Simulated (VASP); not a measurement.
Set up this calculation in VASP 6.6.1, as the native input.

| Item | Value |
| --- | --- |
| Task | single point |
| Functional | revPBE |
| Potentials or basis | VASP PAW PBE potentials, release 64 (Cr_pv) |
| Cutoff | 520 eV |
| k mesh | 15 × 15 × 15 |
| Occupations | fermi-dirac, width 0.1 eV |
| Spin | no spin polarisation |
| Dipole correction | no |
| Further INCAR settings | ALGO = Normal; EDIFF = 1e-06; NBANDS = 12 |

The structure of Cr lies in POSCAR:

```
Cr
1.0
    2.2878089824      0.0000000000      0.0000000000
    0.0000000000      2.2878089824      0.0000000000
    0.0000000000      0.0000000000      2.2878089824
Cr
1
Direct
    0.0000000000      0.0000000000      0.0000000000
```

This cell differs from its parent crystal: volume scaled by 0.92.

One way to write it, as run:

INCAR

```
SYSTEM = Cr
PREC     = Accurate       ! precision mode
ENCUT    = 520            ! plane-wave cutoff, eV
EDIFF    = 1E-6           ! SCF threshold, eV
ISMEAR   = -1             ! smearing method
SIGMA    = 0.1            ! smearing width, eV
LREAL    = .FALSE.        ! projectors in reciprocal space
LASPH    = .TRUE.         ! aspherical terms in the spheres
NELM     = 80             ! most SCF steps
ALGO     = Normal         ! electronic algorithm
ISIF     = 2              ! what is computed and relaxed
LWAVE    = .FALSE.        ! write WAVECAR
LCHARG   = .TRUE.         ! write CHGCAR
GGA      = RE             ! functional
LELF     = .TRUE.         ! ELF
LVHAR    = .TRUE.       
NBANDS   = 12             ! bands
```

KPOINTS

```
Automatic mesh
0
G
  15 15 15
  0 0 0
```

Potentials or basis: VASP PAW PBE potentials, release 64 (Cr_pv).

The run is started by

```console
$ cat potpaw_PBE.64/Cr_pv/POTCAR > POTCAR
$ mpirun -np 1 vasp_std > vasp.out
```

It gave:

```yaml
Pressure: 18.5 GPa
Band_gap_on_the_k_mesh: zero (band 6 reaches 11.75 eV, above the bottom of band 7 at 9.87 eV)
```

Caveat: the PAW data sets were made with another functional, which shifts forces and pressure a little; the run has no spin polarisation.

Wall time 10 s on 1 thread of Intel(R) Xeon(R) Platinum 8259CL CPU @ 2.50GHz (Skylake/Cascade Lake) (shared host), peak memory 0.13 GiB.
